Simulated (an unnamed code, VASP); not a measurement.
# KSrBr3 in VASP and in the unnamed code

```
K Sr Br
1.0
     5.93805    0.00000    0.00000
     0.00000    5.93805    0.00000
     0.00000    0.00000    5.78960
K Sr Br
1 1 3
Direct
  0.00000 0.00000 0.00000
  0.50000 0.50000 0.50000
  0.50000 0.50000 0.00000
  0.50000 0.00000 0.50000
  0.00000 0.50000 0.50000
```

Change from the starting cell: uniaxial_z strain -2.5%.

Alike in both runs: task single point; functional HSE06; k mesh 4 × 4 × 4; no spin polarisation.

|  | VASP | unnamed code |
| --- | --- | --- |
| version | VASP 6.6.1 | unnamed code |
| potentials or method | VASP PAW PBE potentials, release 64 (K_sv, Sr_sv, Br) | plane waves, PAW |
| plane-wave cutoff (eV) | 520 | 420 |
| occupations | gaussian, width 0.01 eV | fixed |
| valence electrons in the cell | 40 | 40 |

```tsv
	VASP	unnamed code	unnamed code less VASP
gap on the k mesh at the Fermi level (eV)	4.89	4.89	-0.002
pressure (GPa)	0.8	0.7	-0.05
traceless stress, the component that is largest in VASP (GPa)	0.78	0.77	-0.008
```

The unnamed code's warnings: stress exchange threshold loose, stress scf threshold loose.

Run times:

|  | VASP | unnamed code |
| --- | --- | --- |
| wall time | not given | 133 s |
| run on | 4 cores (one MPI rank each) | 2 threads |
| processor | Intel Xeon 6975P-C (Granite Rapids) | Intel Xeon 6975P-C (Granite Rapids) |
| launch command | `mpirun -np 4 vasp_std > vasp.out` | `dft run input.yaml --threads 2 --pin off --max-ram 2211MiB --backend cpu --events-out ev --progress --plain --runs-dir out` |

Each time is that of a single run on a host shared with other jobs, which can slow it. A time includes anything else that the run computed. The unnamed code was a development build.
